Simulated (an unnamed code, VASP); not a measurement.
# ReCl: VASP beside the unnamed code

```
Re Cl
1.0
     3.99686    0.00000    0.00000
    -1.99843    3.46138    0.00000
     0.00000    0.00000    6.40083
Re Cl
2 2
Direct
  0.33333 0.66667 0.00000
  0.66667 0.33333 0.50000
  0.33333 0.66667 0.38210
  0.66667 0.33333 0.88210
```

Alike in both runs: task relaxation of cell and atoms; functional PBE; k mesh 6 × 6 × 4; occupations gaussian, width 0.1 eV; no spin polarisation.

|  | VASP | unnamed code |
| --- | --- | --- |
| version | VASP 6.6.1 | unnamed code |
| potentials or method | VASP PAW PBE potentials, release 64 (Re, Cl) | scalar-relativistic, plane waves, PAW |
| plane-wave cutoff (eV) | 600 | 420 |
| valence electrons in the cell | 28 | 44 |

VASP gave:

* gap on the k mesh at the Fermi level, each at its own relaxed structure (eV): none
* relaxed volume (Å³/atom): 15.63
* relaxed length of the cell vector where the two differ most in proportion (Å): 8.386

Task: Which values does the unnamed code return?

Result: gap on the k mesh at the Fermi level, each at its own relaxed structure (eV): none; relaxed volume (Å³/atom): 15.60; relaxed length of the cell vector where the two differ most in proportion (Å): 8.342.

A gap of «none» marks a metal or a gap that the smearing closes. VASP's potentials hold 28 valence electrons a cell and the unnamed code's 44, so a difference there can come from the potentials and not from the codes.

Spin-orbit coupling is off throughout. Noted on VASP's run: the volume moved by over 15 %.

Cost of the runs:

|  | VASP | unnamed code |
| --- | --- | --- |
| wall time | not given | 67 s |
| run on | 1 core | 1 thread |
| processor | Intel Xeon 6975P-C (Granite Rapids) | Arm Neoverse V1 |
| launch command | `mpirun -np 1 vasp_std > vasp.out` | `dft run input.yaml --threads 1 --pin off --max-ram 2560MiB --backend cpu --events-out ev --progress --plain --runs-dir out` |

Each time is that of a single run on a host shared with other jobs, which can slow it. The unnamed code's time covers its whole relaxation, of 16 steps. The unnamed code was a development build.
